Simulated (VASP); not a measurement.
# Al32O (a cell with a defect) in VASP: single point with PBEsol

Aim: the single point of Al32O (a cell with a defect) with PBEsol.

Program: VASP 6.6.1. These are calculated values, not measurements. Logs are shortened: lines on timing, memory, paths and dates and some standing lists are left out, and cuts for length are marked.

## 1. The cell of the first run

The cell holds a defect, 33 atoms: a = 8.100 Å, b = 8.100 Å, c = 8.100 Å, α = 90.00°, β = 90.00°, γ = 90.00°.

## 2. Single point, PBEsol

INCAR

```
SYSTEM = Al32O
  PREC = Accurate
  ENCUT = 520
  EDIFF = 1E-6
  ISMEAR = -1
  SIGMA = 0.15
  LREAL = Auto
  LASPH = .True.
  NELM = 80
  ALGO = Normal
  ISIF = 2
  LWAVE = .False.
  LCHARG = .True.
  GGA = PS
  LELF = .True.
  LVHAR = .True.
  NBANDS = 73
```

KPOINTS

```
Automatic mesh
0
Gamma
  2 2 2
  0 0 0
```

POSCAR

```
Al32O
1.0
    8.1000000000      0.0000000000      0.0000000000
    0.0000000000      8.1000000000      0.0000000000
    0.0000000000      0.0000000000      8.1000000000
Al O
32 1
Direct
    0.5043388889     -0.0043318519     -0.0001579012
    0.7464548148      0.2488514815      0.0012160494
    0.7488913580     -0.0007887654      0.2508603704
   -0.0014855556     -0.0031602469      0.0012643210
    0.2603493827      0.2396541975      0.0103856790
    0.5031688889      0.5014919753      0.0012645679
    0.7453775309      0.7546296296     -0.0001902469
    0.2497738272     -0.0043179012      0.2543995062
    0.5043235802      0.2502325926      0.2543982716
    0.7453366667      0.5000514815      0.2544114815
    0.5007859259     -0.0007795062      0.4989687654
    0.7453776543      0.2502535802      0.4954540741
    0.7453380247     -0.0043258025      0.7500144444
   -0.0107262963      0.5107279012      0.0105949383
    0.2511550617      0.7535528395      0.0012166667
   -0.0014735802      0.2488165432      0.2532644444
    0.2511908642      0.5014811111      0.2532640741
    0.5007959259      0.7511161728      0.2508611111
   -0.0000569136     -0.0043411111      0.4953971605
    0.2511467901      0.2488591358      0.4965403704
    0.5043487654      0.5000628395      0.4953969136
    0.7488797531      0.7511272840      0.4989506173
    0.2511858025     -0.0031624691      0.7485939506
    0.5031716049      0.2488213580      0.7485950617
    0.7464709877      0.5014800000      0.7485902469
   -0.0000446914      0.7546688889      0.2544100000
   -0.0014854321      0.5014916049      0.4965591358
    0.2497519753      0.7546297531      0.4954538272
   -0.0106685185      0.2394961728      0.7393519753
    0.2605124691      0.5106756790      0.7393464198
    0.5043318519      0.7546679012      0.7500154321
   -0.0014725926      0.7535370370      0.7485913580
    0.1247513580      0.3752614815      0.8748859259
```

Potentials or basis: VASP PAW PBE potentials, release 64 (Al, O).

Launch:

```sh
$ cat potpaw_PBE.64/Al/POTCAR potpaw_PBE.64/O/POTCAR > POTCAR
$ mpirun -np 1 vasp_std > vasp.out
```

OUTCAR:

```text
SYSTEM = Al32O
   PREC = Accurate
   ENCUT = 520
   EDIFF = 1E-6
   ISMEAR = -1
   LREAL = Auto
   LASPH = .True.
   NELM = 80
   ISIF = 2
   GGA = PS

 ion  position               nearest neighbor table
   1  0.504  0.996  1.000-   7 2.76   5 2.80  13 2.81  31 2.81  15 2.84   2 2.84   3 2.84  18 2.84
                            24 2.89  23 2.89   9 2.92   8 2.92
   2  0.746  0.249  0.001-   1 2.84   9 2.84  24 2.84   6 2.84   3 2.86   4 2.89  16 2.89  13 2.89
                            10 2.89  14 2.89  25 2.89  29 2.89
   3  0.749  0.999  0.251-   1 2.84   9 2.84  19 2.84  26 2.84   7 2.84  12 2.84  22 2.84  18 2.84
                            11 2.84   4 2.86  16 2.86   2 2.86
   4  0.999  0.997  0.001-  26 2.84   7 2.84  15 2.84  32 2.84   3 2.86  16 2.89   2 2.89   8 2.89
                            13 2.89  29 2.89   5 2.89  23 2.89
   5  0.260  0.240  0.010-  33 1.90   1 2.80   8 2.80   9 2.80  23 2.89  24 2.89   4 2.89   6 2.89
                            16 2.89  17 2.89  29 3.10  30 3.10  14 3.11
   6  0.503  0.501  0.001-  10 2.84   7 2.84   2 2.84  25 2.84  18 2.86  17 2.89  15 2.89   9 2.89
                            31 2.89  30 2.89   5 2.89  24 2.89
   7  0.745  0.755  1.000-   1 2.76  14 2.80  13 2.81  31 2.81   6 2.84   4 2.84   3 2.84  18 2.84
                            32 2.89  25 2.89  26 2.92  10 2.92
   8  0.250  0.996  0.254-  28 2.76   5 2.80  19 2.81  26 2.81  15 2.84  20 2.84  11 2.84  18 2.84
                            16 2.89   4 2.89   9 2.92   1 2.92
   9  0.504  0.250  0.254-  12 2.76   5 2.80  21 2.81  10 2.81   2 2.84  20 2.84  11 2.84   3 2.84
[... 32 lines left out ...]
                             7 2.89   2 2.89  14 2.89  29 2.89
  26  1.000  0.755  0.254-  19 2.76  14 2.79   8 2.81  28 2.81   4 2.84  27 2.84   3 2.84  22 2.84
                            15 2.89  17 2.89   7 2.92  10 2.92
  27  0.999  0.501  0.497-  10 2.84  26 2.84  16 2.84  17 2.84  22 2.86  25 2.89  32 2.89  12 2.89
                            28 2.89  20 2.89  30 2.89  29 2.89
  28  0.250  0.755  0.495-   8 2.76  30 2.80  19 2.81  26 2.81  17 2.84  23 2.84  11 2.84  18 2.84
                            32 2.89  27 2.89  31 2.92  21 2.92
  29  0.989  0.239  0.739-  33 1.90  19 2.80  13 2.80  12 2.80  23 2.89   4 2.89  20 2.89   2 2.89
                            27 2.89  25 2.89   5 3.10  30 3.11  14 3.11
  30  0.261  0.511  0.739-  33 1.90  21 2.80  31 2.80  28 2.80  24 2.89   6 2.89  20 2.89  15 2.89
                            27 2.89  32 2.89   5 3.10  29 3.11  14 3.11
  31  0.504  0.755  0.750-  13 2.76  30 2.80   1 2.81   7 2.81  23 2.84  25 2.84  11 2.84  22 2.84
                            15 2.89   6 2.89  28 2.92  21 2.92
  32  0.999  0.754  0.749-  19 2.84  13 2.84  23 2.84   4 2.84  22 2.86  27 2.89  25 2.89  28 2.89
                             7 2.89  15 2.89  14 2.89  30 2.89
  33  0.125  0.375  0.875-  14 1.90   5 1.90  30 1.90  29 1.90

  LATTYP: Found a simple cubic cell.
 ALAT       =     8.1000000000

  Lattice vectors:

 A1 = (   8.1000000000,   0.0000000000,   0.0000000000)
 A2 = (   0.0000000000,   8.1000000000,   0.0000000000)
 A3 = (   0.0000000000,   0.0000000000,   8.1000000000)

Analysis of symmetry for initial positions (statically):
=====================================================================
 Subroutine PRICEL returns:
 Original cell was already a primitive cell.

 Routine SETGRP: Setting up the symmetry group for a
 simple cubic supercell.

 Subroutine GETGRP returns: Found  1 space group operations
 (whereof  1 operations were pure point group operations)
 out of a pool of 48 trial point group operations.

The static configuration has the point symmetry C_1 .

Analysis of symmetry for dynamics (positions and initial velocities):
=====================================================================
 Subroutine PRICEL returns:
 Original cell was already a primitive cell.

 Routine SETGRP: Setting up the symmetry group for a
 simple cubic supercell.

 Subroutine GETGRP returns: Found  1 space group operations
 (whereof  1 operations were pure point group operations)
 out of a pool of 48 trial point group operations.

The dynamic configuration has the point symmetry C_1 .

 Subroutine INISYM returns: Found  1 space group operations
 (whereof  1 operations are pure point group operations),
 and found     1 'primitive' translations

----------------------------------------------------------------------------------------

                                     Primitive cell

  volume of cell :     531.4410

  direct lattice vectors                    reciprocal lattice vectors
[... 84 lines left out ...]
 generate k-points for:    2    2    2

 Generating k-lattice:

  Cartesian coordinates                     Fractional coordinates (reciprocal lattice)
     0.061728395  0.000000000  0.000000000     0.500000000  0.000000000  0.000000000
     0.000000000  0.061728395  0.000000000     0.000000000  0.500000000  0.000000000
     0.000000000  0.000000000  0.061728395     0.000000000  0.000000000  0.500000000

  Length of vectors
     0.061728395  0.061728395  0.061728395

  Shift w.r.t. Gamma in fractional coordinates (k-lattice)
     0.000000000  0.000000000  0.000000000

 Subroutine IBZKPT returns following result:
 ===========================================

 Found      8 irreducible k-points:

 Following reciprocal coordinates:
            Coordinates               Weight
  0.000000  0.000000  0.000000      1.000000
  0.500000  0.000000  0.000000      1.000000
  0.000000  0.500000  0.000000      1.000000
  0.000000  0.000000  0.500000      1.000000
  0.500000  0.500000  0.000000      1.000000
  0.000000  0.500000  0.500000      1.000000
  0.500000  0.000000  0.500000      1.000000
  0.500000  0.500000  0.500000      1.000000
   k-points           NKPTS =      8   k-points in BZ     NKDIM =      8   number of bands    NBANDS=     73
   number of dos      NEDOS =    301   number of ions     NIONS =     33
   total plane-waves  NPLWV = 216000
   dimension x,y,z NGX =    60 NGY =   60 NGZ =   60
   dimension x,y,z NGXF=   120 NGYF=  120 NGZF=  120
   ions per type =              32   1
   NGX,Y,Z   is equivalent  to a cutoff of  12.31, 12.31, 12.31 a.u.
   NGXF,Y,Z  is equivalent  to a cutoff of  24.63, 24.63, 24.63 a.u.
 SYSTEM =  Al32O
   PREC   = accura    normal or accurate (medium, high low for compatibility)
   ISTART =      0    job   : 0-new  1-cont  2-samecut
   ICHARG =      2    charge: 1-file 2-atom 10-const
   ISPIN  =      1    spin polarized calculation?
   LNONCOLLINEAR =      F non collinear calculations
   LSORBIT =      F    spin-orbit coupling
   LASPH  =      T    aspherical Exc in radial PAW
   ENCUT  =  520.0 eV  38.22 Ry    6.18 a.u.  15.06 15.06 15.06*2*pi/ulx,y,z
   NELM   =     80;   NELMIN=  2; NELMDL= -5     # of ELM steps
   EDIFF  = 0.1E-05   stopping-criterion for ELM
   LREAL  =      T    real-space projection
   EDIFFG = 0.1E-04   stopping-criterion for IOM
   NSW    =      0    number of steps for IOM
   IBRION =     -1    ionic relax: 0-MD 1-quasi-New 2-CG
   NFREE  =      0    steps in history (QN), initial steepest desc. (CG)
   ISIF   =      2    stress and relaxation
   ISYM   =      2    0-nonsym 1-usesym 2-fastsym
   POTIM  = 0.5000    time-step for ionic-motion
   TEBEG  =    0.0;   TEEND  =   0.0 temperature during run
   PSTRESS=    0.0 pullay stress
   NELECT =     102.0000    total number of electrons
   NUPDOWN=      -1.0000    fix difference up-down
   EMIN   =  10.00;   EMAX   =-10.00  energy-range for DOS
   EFERMI =   0.00;   METHOD = LEGACY
   ISMEAR =    -1;   SIGMA  =   0.15  broadening in eV -4-tet -1-fermi 0-gaus
   EFERMI_NEDOS =   21; number of points for ismear=-14 and -15
   IALGO  =     38    algorithm
   IMIX   =      4    mixing-type and parameters
     AMIX     =   0.40;   BMIX     =  1.00
     AMIX_MAG =   1.60;   BMIX_MAG =  1.00
  volume/ion in A,a.u.               =      16.10       108.68
  Fermi-wavevector in a.u.,A,eV,Ry     =   0.944329  1.784523 12.133087  0.891757
  Thomas-Fermi vector in A             =   2.072123
   LORBIT       =      0    0 simple, 1 ext, 2 COOP (PROOUT), +10 PAW based schemes
   GGA     = PS    functional components
   LHFCALC =     F    Hartree Fock is set to
   AEXX    =    0.0000 exact exchange contribution
   IVDW    =     0    specifies the selected vdW correction
   LEPSILON=     F    determine dielectric tensor
   LRPA    =     F    only Hartree local field effects (RPA)
 non-spin polarized calculation
  energy-cutoff  :      520.00
  volume of cell :      531.44
 maximum number of plane-waves:     14400
   NGX = 31   NGY = 31   NGZ = 31

 number of electron     101.9999993 magnetization

 Free energy of the ion-electron system (eV)
  ---------------------------------------------------
  ext. energy  EPLUGINS =         0.00000000
  ---------------------------------------------------
  free energy    TOTEN  =      -140.22272839 eV

  energy without entropy =     -139.26462893  energy(sigma->0) =     -139.74367866

 E-fermi :   7.7567     XC(G=0): -10.3006

 val. band max:        7.6518890518   @ k =   0.0000   0.0000   0.5000
 cond. band min:       7.7922097865   @ k =   0.0000   0.0000   0.5000
 fundamental gap:      0.1403207347
 Fermi energy:         7.7566568822

 k-point     1 :       0.0000    0.0000    0.0000
  band No.  band energies     occupation
      1     -13.3348      2.00000
      2      -3.0091      2.00000
      3      -1.1950      2.00000
      4      -1.1944      2.00000
      5      -1.1932      2.00000
      6      -0.9186      2.00000
[... 517 lines left out ...]
     62      11.2674      0.00000
     63      11.2675      0.00000
 [bands above 63 left out]

------------------------ aborting loop because EDIFF is reached ----------------------------------------

  FORCE on cell =-STRESS in cart. coord.  units (eV):
  Direction    XX          YY          ZZ          XY          YZ          ZX
  --------------------------------------------------------------------------------------
  -------------------------------------------------------------------------------------
  Total       -2.4214755     -2.4221216     -2.4175407      0.0027388      0.0014392     -0.0014680
  in kB       -7.3002142     -7.3021622     -7.2883516      0.0082568      0.0043388     -0.0044256
  external PRESSURE =      -7.2969093 kB  Pullay stress =       0.0000000 kB

 VOLUME and BASIS-vectors are now :
 -----------------------------------------------------------------------------
  energy-cutoff  :      520.00
  volume of cell :      531.44
      direct lattice vectors                 reciprocal lattice vectors
     8.100000000  0.000000000  0.000000000     0.123456790  0.000000000  0.000000000
     0.000000000  8.100000000  0.000000000     0.000000000  0.123456790  0.000000000
     0.000000000  0.000000000  8.100000000     0.000000000  0.000000000  0.123456790

 POSITION                                       TOTAL-FORCE (eV/Angst)
 -----------------------------------------------------------------------------------
      4.08515      8.06491      8.09872        -0.003644      0.003602     -0.001332
      6.04628      2.01570      0.00985         0.000840      0.001882      0.000100
      6.06602      8.09361      2.03197        -0.005459     -0.004501      0.005323
      8.08797      8.07440      0.01024        -0.000084     -0.000710     -0.000869
      2.10883      1.94120      0.08412         0.010831     -0.010741      0.011361
      4.07567      4.06208      0.01024         0.000625      0.000066     -0.000869
[... 25 lines left out ...]
      8.08807      6.10365      6.06359        -0.000248     -0.001184      0.000722
      1.01049      3.03962      7.08658         0.002975     -0.003213     -0.000468
 -----------------------------------------------------------------------------------
    total drift:                                0.002106     -0.002986      0.010363

  FREE ENERGIE OF THE ION-ELECTRON SYSTEM (eV)
  ---------------------------------------------------
  free  energy   TOTEN  =      -140.2227283854 eV

  energy  without entropy=     -139.2646289290  energy(sigma->0) =     -139.74367866
```

Run time: 4.7 min. Hardware: 1 thread of Intel Xeon 6975P-C (Granite Rapids), shared host; peak memory 0.57 GiB.

What came out:

* Free energy: -140.2227 eV
* Pressure: -0.7 GPa
* Largest force: 0.019 eV/Å
* Band gap on the k mesh: zero (bands 51 and 52 overlap by 0.82 eV)

Forces in eV/Å, atoms in the order of the input:
```
Al  -0.004  0.004 -0.001
Al   0.001  0.002  0.000
Al  -0.005 -0.005  0.005
Al   0.000 -0.001 -0.001
Al   0.011 -0.011  0.011
Al   0.001  0.000 -0.001
Al   0.004 -0.004 -0.001
Al  -0.002  0.003 -0.004
Al  -0.003  0.002 -0.004
Al   0.005  0.000 -0.004
Al   0.005 -0.005 -0.005
Al   0.004  0.001  0.003
Al   0.005  0.003  0.001
Al  -0.007  0.007  0.003
Al  -0.002 -0.001  0.000
Al  -0.001  0.001  0.000
Al  -0.001  0.001  0.000
Al   0.004  0.005  0.005
Al   0.001  0.003  0.004
Al  -0.001  0.001 -0.001
Al  -0.003 -0.001  0.004
Al  -0.006  0.006 -0.005
Al  -0.001 -0.001 -0.001
Al   0.001  0.002 -0.001
Al   0.001  0.000  0.001
Al   0.000 -0.005 -0.004
Al   0.000  0.000  0.001
Al  -0.001 -0.004  0.003
Al  -0.008 -0.003 -0.006
Al   0.003  0.008 -0.006
Al  -0.003 -0.005  0.001
Al   0.000 -0.001  0.001
O    0.003 -0.003  0.000
```

Caveat: the k points lie up to 0.39 Å⁻¹ apart, too coarse for converged energies and pressures of a metal; the PAW data sets were made with another functional, which shifts forces and pressure a little.

The gap in the log of VASP goes by the Fermi energy; the results here count the filled bands.